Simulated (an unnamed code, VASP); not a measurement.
**One calculation of Zr3Si, two programs**

```
Zr Si
1.0
     0.00000    3.41205    3.41205
     3.41205    0.00000    3.41205
     3.41205    3.41205    0.00000
Zr Si
3 1
Direct
  0.50000 0.50000 0.50000
  0.75000 0.75000 0.75000
  0.25000 0.25000 0.25000
  0.00000 0.00000 0.00000
```

Alike in both runs: task single point; functional PBE; k mesh 4 × 4 × 4; occupations gaussian, width 0.1 eV; collinear spin.

|  | VASP | unnamed code |
| --- | --- | --- |
| version | VASP 6.6.1 | unnamed code |
| potentials or method | VASP PAW PBE potentials, release 64 (Zr_sv, Si) | scalar-relativistic, plane waves, PAW |
| plane-wave cutoff (eV) | 500 | 420 |
| valence electrons in the cell | 40 | 40 |

The unnamed code gave:

* gap on the k mesh at the Fermi level (eV): none
* pressure (GPa): 0.8
* net moment per atom (μB): 0.41
* size of the moment on the site where the two differ most (μB): 0.59

Task: Estimate VASP's values.

Result: gap on the k mesh at the Fermi level (eV): none; pressure (GPa): 0.8; net moment per atom (μB): 0.41; size of the moment on the site where the two differ most (μB): 0.60.

Site moments also hang on the region over which each program counts them. A gap of «none» marks a metal or a gap that the smearing closes.

The k mesh is coarse, so the values compare programs but aren't converged.

Cost of the runs:

- unnamed code: 10 s of wall time on 1 thread of an Intel Xeon at 2.5 GHz (Skylake/Cascade Lake), started by `dft run input.yaml --threads 1 --pin off --max-ram 2560MiB --backend cpu --events-out ev --progress --plain --runs-dir out`.

Each run was timed once on a host shared with other jobs, which can slow it. A run may also have computed things that aren't shown. The unnamed code was a development build.
